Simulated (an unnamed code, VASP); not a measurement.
## Two plane-wave programs on WS2

```
W S
1.0
     3.15959    0.00000    0.00000
    -1.57980    2.73629    0.00000
     0.00000    0.00000   23.80376
W S
2 4
Direct
  0.00000 0.00000 0.25525
  0.66667 0.33333 0.58679
  0.33333 0.66667 0.32146
  0.33333 0.66667 0.18905
  0.00000 0.00000 0.65300
  0.00000 0.00000 0.52058
```

Alike in both runs: task single point; functional PBE; dispersion D3(BJ); k mesh 9 × 9 × 1; occupations gaussian, width 0.05 eV; no spin polarisation.

|  | VASP | unnamed code |
| --- | --- | --- |
| version | VASP 6.6.1 | unnamed code |
| potentials or method | VASP PAW PBE potentials, release 64 (W_sv, S), cutoff 400 eV | scalar-relativistic, plane waves, PAW |
| valence electrons in the cell | 52 | 52 |

```csv
,VASP,unnamed code,unnamed code less VASP
gap on the k mesh at the Fermi level (eV),1.92,1.92,-0.003
least direct gap on the mesh (eV),1.92,1.92,-0.003
rms of the force components (eV/Å),0.018,0.017,-0.0009
```

The unnamed code's warnings: xc potential rough in thin density.

Neither program's run includes spin-orbit coupling.

Run times:

|  | VASP | unnamed code |
| --- | --- | --- |
| wall time | not given | 19 s |
| run on | 1 core | 1 thread |
| processor | Intel Xeon Platinum 8559C (Emerald Rapids) | Arm Neoverse N1 |
| launch command | `mpirun -np 1 vasp_std > vasp.out` | `dft run input.yaml --threads 1 --pin off --max-ram 3072MiB --backend cpu --events-out ev --progress --plain --runs-dir out` |

Each time is that of a single run on a host shared with other jobs, which can slow it. A time includes anything else that the run computed. The unnamed code was a development build.
